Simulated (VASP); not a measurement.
# Zr (P6_3/mmc) in VASP: a series of runs, part 2 of 2

VASP 6.6.1.

**3. Electric field gradients, PBEsol (zz strain of +3 %)**

INCAR

```
SYSTEM = Zr
PREC     = Accurate       ! precision mode
ENCUT    = 400            ! plane-wave cutoff, eV
EDIFF    = 1E-8           ! SCF threshold, eV
ISMEAR   = -1             ! smearing method
SIGMA    = 0.08           ! smearing width, eV
LREAL    = .False.        ! projectors in reciprocal space
LASPH    = .True.         ! aspherical terms in the spheres
NELM     = 120            ! most SCF steps
ALGO     = Normal         ! electronic algorithm
ISIF     = 2              ! what is computed and relaxed
LWAVE    = .False.        ! write WAVECAR
LCHARG   = .False.        ! write CHGCAR
GGA      = PS             ! functional
LEFG     = .True.       
NBANDS   = 19             ! bands
GGA_COMPAT= .False.
```

KPOINTS

```
regular mesh
0
Gamma
  13 13 7
  0 0 0
```

POSCAR

```
Zr
1.0
    3.2319982225      0.0000000000      0.0000000000
   -1.6159991112      2.7989925656      0.0000000000
    0.0000000000      0.0000000000      5.3014100000
Zr
2
Direct
    0.3333333333      0.6666666667      0.2500000000
    0.6666666667      0.3333333333      0.7500000000
```

Potentials or basis: VASP PAW PBE potentials, release 64 (Zr_sv).

On the command line:

```bash
$ cat potpaw_PBE.64/Zr_sv/POTCAR > POTCAR
$ mpirun -np 1 vasp_std > vasp.out
```

OUTCAR:

```text
SYSTEM = Zr
   PREC = Accurate
   ENCUT = 400
   EDIFF = 1E-8
   ISMEAR = -1
   LREAL = .False.
   LASPH = .True.
   NELM = 120
   ISIF = 2
   GGA = PS

 ion  position               nearest neighbor table
   1  0.333  0.667  0.250-   2 3.24   2 3.24   2 3.24   2 3.24   2 3.24   2 3.24
   2  0.667  0.333  0.750-   1 3.24   1 3.24   1 3.24   1 3.24   1 3.24   1 3.24

  LATTYP: Found a hexagonal cell.
 ALAT       =     3.2319982225
 C/A-ratio  =     1.6402886496

  Lattice vectors:

 A1 = (   3.2319982225,   0.0000000000,   0.0000000000)
 A2 = (  -1.6159991112,   2.7989925656,   0.0000000000)
 A3 = (   0.0000000000,   0.0000000000,   5.3014100000)

Analysis of symmetry for initial positions (statically):
=====================================================================
 Subroutine PRICEL returns:
 Original cell was already a primitive cell.

 Routine SETGRP: Setting up the symmetry group for a
 hexagonal supercell.

 Subroutine GETGRP returns: Found 24 space group operations
 (whereof 12 operations were pure point group operations)
 out of a pool of 24 trial point group operations.

The static configuration has the point symmetry D_3d.
 The point group associated with its full space group is D_6h.

Analysis of symmetry for dynamics (positions and initial velocities):
=====================================================================
 Subroutine PRICEL returns:
 Original cell was already a primitive cell.

 Routine SETGRP: Setting up the symmetry group for a
 hexagonal supercell.

 Subroutine GETGRP returns: Found 24 space group operations
 (whereof 12 operations were pure point group operations)
 out of a pool of 24 trial point group operations.
[... 151 lines left out ...]

 val. band max:        8.5101269059   @ k =   0.0769  -0.0000   0.4286
 cond. band min:       8.5161982056   @ k =   0.3077   0.3077   0.2857
 fundamental gap:      0.0060712997
 Fermi energy:         8.5141182310

 k-point     1 :       0.0000    0.0000    0.0000
  band No.  band energies     occupation
      1     -40.2418      2.00000
      2     -40.1189      2.00000
      3     -18.7143      2.00000
      4     -17.9154      2.00000
      5     -17.9154      2.00000
      6     -17.8441      2.00000
[... 505 lines left out ...]
      6     -17.9550      2.00000
[... 11 lines left out ...]
     18      10.7766      0.00000
     19      13.1329      0.00000

 [... further k-points ...]
[... 5 lines left out ...]
  --------------------------------------------------------------------------------------
  -------------------------------------------------------------------------------------
  Total       -1.6010269     -1.6010269     -2.1747718     -0.0000000      0.0000000      0.0000000
  in kB      -53.4865973    -53.4865973    -72.6540835     -0.0000000      0.0000000      0.0000000
  external PRESSURE =     -59.8757593 kB  Pullay stress =       0.0000000 kB

 VOLUME and BASIS-vectors are now :
 -----------------------------------------------------------------------------
  energy-cutoff  :      400.00
  volume of cell :       47.96
      direct lattice vectors                 reciprocal lattice vectors
     3.231998223  0.000000000  0.000000000     0.309406111  0.178635701  0.000000000
    -1.615999111  2.798992566  0.000000000     0.000000000  0.357271403  0.000000000
     0.000000000  0.000000000  5.301410000     0.000000000  0.000000000  0.188629063

 POSITION                                       TOTAL-FORCE (eV/Angst)
 -----------------------------------------------------------------------------------
     -0.00000      1.86600      1.32535         0.000000      0.000000      0.000000
      1.61600      0.93300      3.97606        -0.000000     -0.000000      0.000000
 -----------------------------------------------------------------------------------
    total drift:                               -0.000000      0.000000     -0.000000

  FREE ENERGIE OF THE ION-ELECTRON SYSTEM (eV)
  ---------------------------------------------------
  free  energy   TOTEN  =       -18.1227043433 eV

  energy  without entropy=      -18.0765532749  energy(sigma->0) =      -18.09962881

 Electric field gradients (V/A^2)
---------------------------------------------------------------------
 ion       V_xx      V_yy      V_zz      V_xy      V_xz      V_yz
---------------------------------------------------------------------
   1     -11.982   -11.982    23.965     0.000     0.000    -0.000
   2     -11.982   -11.982    23.965     0.000    -0.000     0.000
---------------------------------------------------------------------

 Electric field gradients after diagonalization (V/A^2)
 (convention: |V_zz| > |V_xx| > |V_yy|)
----------------------------------------------------------------------
 ion       V_xx      V_yy      V_zz     asymmetry (V_yy - V_xx)/ V_zz
----------------------------------------------------------------------
   1     -11.983   -11.982    23.965       0.000
   2     -11.983   -11.982    23.965       0.000
----------------------------------------------------------------------

           NMR quadrupolar parameters

 Cq : quadrupolar parameter    Cq=e*Q*V_zz/h
 eta: asymmetry parameters     (V_yy - V_xx)/ V_zz
 Q  : nuclear electric quadrupole moment in mb (millibarn)
----------------------------------------------------------------------
 ion       Cq(MHz)       eta       Q (mb)
----------------------------------------------------------------------
   1       0.058       0.000       1.000
   2       0.058       0.000       1.000
----------------------------------------------------------------------
```

OSZICAR:

```text
N       E                     dE             d eps       ncg     rms          rms(c)
DAV:   1     0.177530888610E+03    0.17753E+03   -0.11703E+04  3216   0.103E+03
DAV:   2    -0.458579690605E+01   -0.18212E+03   -0.17886E+03  3764   0.328E+02
DAV:   3    -0.186748700126E+02   -0.14089E+02   -0.13985E+02  5772   0.618E+01
DAV:   4    -0.189894466166E+02   -0.31458E+00   -0.31433E+00  3833   0.977E+00
DAV:   5    -0.189978044258E+02   -0.83578E-02   -0.83563E-02  4598   0.114E+00    0.142E+01
DAV:   6    -0.182695885749E+02    0.72822E+00   -0.10890E+00  3477   0.755E+00    0.548E+00
DAV:   7    -0.181196669996E+02    0.14992E+00   -0.66228E-01  4523   0.508E+00    0.114E+00
DAV:   8    -0.181225431843E+02   -0.28762E-02   -0.35441E-02  4263   0.142E+00    0.259E-01
DAV:   9    -0.181227274989E+02   -0.18431E-03   -0.16564E-03  4207   0.333E-01    0.284E-02
DAV:  10    -0.181227038886E+02    0.23610E-04   -0.45805E-05  4353   0.370E-02    0.231E-02
DAV:  11    -0.181227044058E+02   -0.51719E-06   -0.82066E-06  3678   0.304E-02    0.175E-03
DAV:  12    -0.181227046020E+02   -0.19620E-06   -0.35187E-07  4613   0.377E-03    0.196E-03
DAV:  13    -0.181227043692E+02    0.23277E-06   -0.32247E-08  3130   0.138E-03    0.677E-04
DAV:  14    -0.181227043319E+02    0.37331E-07   -0.62472E-09  2055   0.883E-04    0.142E-04
DAV:  15    -0.181227043429E+02   -0.11030E-07   -0.57435E-10  1953   0.174E-04    0.918E-05
DAV:  16    -0.181227043433E+02   -0.44247E-09   -0.32581E-10  1923   0.150E-04
   1 F= -.18122704E+02 E0= -.18099629E+02  d E =-.461511E-01
```

Run time: 65 s. Hardware: 1 thread of Intel Xeon (Emerald Rapids), shared host; peak memory 0.18 GiB.

Results:

```
Free energy                             : -18.1227 eV
Pressure                                : -6.0 GPa
Band gap on the k mesh                  : zero (bands 12 and 13 overlap by 1.08 eV)
Largest electric field gradient by atom : Zr +24.0 V/Å²
```

Electric field gradients, principal values (V/Å²):
```csv
atom,least,middle,greatest (by size)
1 Zr,-11.982,-11.983,23.965
2 Zr,-11.982,-11.983,23.965
```

Caveat: the cell differs from its parent crystal (zz strain of +3 %); the cell stands under tension; without QUAD_EFG the Cq values of the log hold for a quadrupole moment of 1 mb, not for the nuclei; the PAW data sets were made with another functional, which shifts forces and pressure a little.

**4. Electric field gradients, PBEsol (equal xx and yy strain of -3 %)**

INCAR

```
SYSTEM = Zr
ALGO = Normal
EDIFF = 1E-8
ENCUT = 400
GGA = PS
GGA_COMPAT = .FALSE.
ISIF = 2
ISMEAR = -1
LASPH = .TRUE.
LCHARG = .FALSE.
LEFG = .TRUE.
LREAL = .FALSE.
LWAVE = .FALSE.
NBANDS = 19
NELM = 120
PREC = Accurate
SIGMA = 0.08
```

KPOINTS

```
k-points
0
G
  13 13 7
  0 0 0
```

POSCAR

```
Zr
1.0
    3.1350382758      0.0000000000      0.0000000000
   -1.5675191379      2.7150227886      0.0000000000
    0.0000000000      0.0000000000      5.1470000000
Zr
2
Direct
    0.3333333333      0.6666666667      0.2500000000
    0.6666666667      0.3333333333      0.7500000000
```

Potentials or basis: VASP PAW PBE potentials, release 64 (Zr_sv).

On the command line:

```bash
$ cat potpaw_PBE.64/Zr_sv/POTCAR > POTCAR
$ mpirun -np 1 vasp_std > vasp.out
```

OUTCAR:

```text
SYSTEM = Zr
   EDIFF = 1E-8
   ENCUT = 400
   GGA = PS
   ISIF = 2
   ISMEAR = -1
   LASPH = .TRUE.
   LREAL = .FALSE.
   NELM = 120
   PREC = Accurate

 ion  position               nearest neighbor table
   1  0.333  0.667  0.250-   2 3.15   2 3.15   2 3.15   2 3.15   2 3.15   2 3.15
   2  0.667  0.333  0.750-   1 3.15   1 3.15   1 3.15   1 3.15   1 3.15   1 3.15

  LATTYP: Found a hexagonal cell.
 ALAT       =     3.1350382758
 C/A-ratio  =     1.6417662393

  Lattice vectors:

 A1 = (   3.1350382758,   0.0000000000,   0.0000000000)
 A2 = (  -1.5675191379,   2.7150227886,   0.0000000000)
[... 742 lines left out ...]
  free  energy   TOTEN  =       -18.1694691721 eV

  energy  without entropy=      -18.1244028709  energy(sigma->0) =      -18.14693602

 Electric field gradients (V/A^2)
---------------------------------------------------------------------
 ion       V_xx      V_yy      V_zz      V_xy      V_xz      V_yz
---------------------------------------------------------------------
   1     -13.147   -13.147    26.294    -0.000    -0.000    -0.000
   2     -13.147   -13.147    26.294    -0.000    -0.000    -0.000
---------------------------------------------------------------------

 Electric field gradients after diagonalization (V/A^2)
 (convention: |V_zz| > |V_xx| > |V_yy|)
----------------------------------------------------------------------
 ion       V_xx      V_yy      V_zz     asymmetry (V_yy - V_xx)/ V_zz
----------------------------------------------------------------------
   1     -13.147   -13.147    26.294       0.000
   2     -13.147   -13.147    26.294       0.000
----------------------------------------------------------------------

           NMR quadrupolar parameters

 Cq : quadrupolar parameter    Cq=e*Q*V_zz/h
 eta: asymmetry parameters     (V_yy - V_xx)/ V_zz
 Q  : nuclear electric quadrupole moment in mb (millibarn)
----------------------------------------------------------------------
 ion       Cq(MHz)       eta       Q (mb)
----------------------------------------------------------------------
   1       0.064       0.000       1.000
   2       0.064       0.000       1.000
----------------------------------------------------------------------
```

OSZICAR:

```text
N       E                     dE             d eps       ncg     rms          rms(c)
DAV:   1     0.179142623168E+03    0.17914E+03   -0.11695E+04  3232   0.104E+03
DAV:   2    -0.435254959857E+01   -0.18350E+03   -0.17989E+03  3761   0.330E+02
DAV:   3    -0.185507275103E+02   -0.14198E+02   -0.14089E+02  5699   0.630E+01
DAV:   4    -0.189012398028E+02   -0.35051E+00   -0.35009E+00  3816   0.101E+01
DAV:   5    -0.189093874157E+02   -0.81476E-02   -0.81464E-02  4584   0.119E+00    0.168E+01
DAV:   6    -0.182879306860E+02    0.62146E+00   -0.91693E-01  3476   0.724E+00    0.690E+00
DAV:   7    -0.181649324021E+02    0.12300E+00   -0.61022E-01  4619   0.509E+00    0.115E+00
DAV:   8    -0.181693380958E+02   -0.44057E-02   -0.35342E-02  4163   0.151E+00    0.228E-01
DAV:   9    -0.181694894682E+02   -0.15137E-03   -0.10999E-03  4246   0.279E-01    0.282E-02
DAV:  10    -0.181694671190E+02    0.22349E-04   -0.33604E-05  4257   0.378E-02    0.207E-02
DAV:  11    -0.181694695485E+02   -0.24295E-05   -0.67968E-06  3589   0.280E-02    0.207E-03
DAV:  12    -0.181694694460E+02    0.10244E-06   -0.26985E-07  4627   0.296E-03    0.204E-03
DAV:  13    -0.181694692111E+02    0.23496E-06   -0.30376E-08  3066   0.145E-03    0.662E-04
DAV:  14    -0.181694691677E+02    0.43339E-07   -0.67414E-09  2004   0.911E-04    0.121E-04
DAV:  15    -0.181694691721E+02   -0.43510E-08   -0.64247E-10  1959   0.180E-04
   1 F= -.18169469E+02 E0= -.18146936E+02  d E =-.450663E-01
```

stdout:

```text
POSCAR found type information on POSCAR Zr
 POSCAR found :  1 types and       2 ions
 scaLAPACK will be used
 -----------------------------------------------------------------------------
|                                                                             |
|                                                                             |
|     You enforced a specific xc type in the INCAR file but a different       |
|     I HOPE YOU KNOW WHAT YOU ARE DOING!                                     |
|                                                                             |
 -----------------------------------------------------------------------------

 LDA part: xc-table for (Slater+PW92), standard interpolation
 POSCAR, INCAR and KPOINTS ok, starting setup
 FFT: planning ... GRIDC
 FFT: planning ... GRID_SOFT
 FFT: planning ... GRID
 WAVECAR not read
 entering main loop
ion   1

ion   2
```

Wall time 40 s (1 thread of Intel Xeon 8481C, shared host); peak memory 0.16 GiB.

What came out:

```
Free energy                             : -18.1695 eV
Pressure                                : 2.3 GPa
Band gap on the k mesh                  : zero (bands 12 and 13 overlap by 1.10 eV)
Largest electric field gradient by atom : Zr +26.3 V/Å²
```

Stress tensor (GPa, compression positive):
```
2.79 0.00 0.00
0.00 2.79 0.00
0.00 0.00 1.34
```

Electric field gradients, principal values (V/Å²):
| atom | least | middle | greatest (by size) |
| --- | --- | --- | --- |
| 1 Zr | -13.147 | -13.147 | 26.294 |
| 2 Zr | -13.147 | -13.147 | 26.294 |

Caveat: the cell differs from its parent crystal (equal xx and yy strain of -3 %); without QUAD_EFG the Cq values of the log hold for a quadrupole moment of 1 mb, not for the nuclei; the PAW data sets were made with another functional, which shifts forces and pressure a little.
